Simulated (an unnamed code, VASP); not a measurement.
Te in VASP and in the unnamed code

```
Te
1.0
     4.28194    0.00000    0.00000
    -2.14097    3.70827    0.00000
     0.00000    0.00000    5.91876
Te
3
Direct
  0.28645 0.00000 0.83333
  0.00000 0.28645 0.16667
  0.71355 0.71355 0.50000
```

Alike in both runs: functional LDA; k mesh 10 × 10 × 8; occupations gaussian, width 0.05 eV; no spin polarisation.

The unnamed code relaxed the structure, and its values are those at the end. VASP's run is a single point on that final structure, the one shown.

|  | VASP | unnamed code |
| --- | --- | --- |
| version | VASP 6.6.1 | unnamed code |
| potentials or method | VASP PAW LDA potentials, release 64 (Te) | scalar-relativistic, plane waves, PAW |
| plane-wave cutoff (eV) | 520 | 420 |
| valence electrons in the cell | 18 | 48 |

|  | VASP | unnamed code | unnamed code less VASP |
| --- | --- | --- | --- |
| pressure (GPa) | 0.1 | 0.0 | -0.13 |
| rms of the force components (eV/Å) | 0.013 | 0.000 | -0.0126 |

LDA's correlation is that of Perdew and Zunger in VASP and of Perdew and Wang (1992) in the unnamed code. VASP's potentials hold 18 valence electrons a cell and the unnamed code's 48, so a difference there can come from the potentials and not from the codes.

Spin-orbit coupling is off throughout.
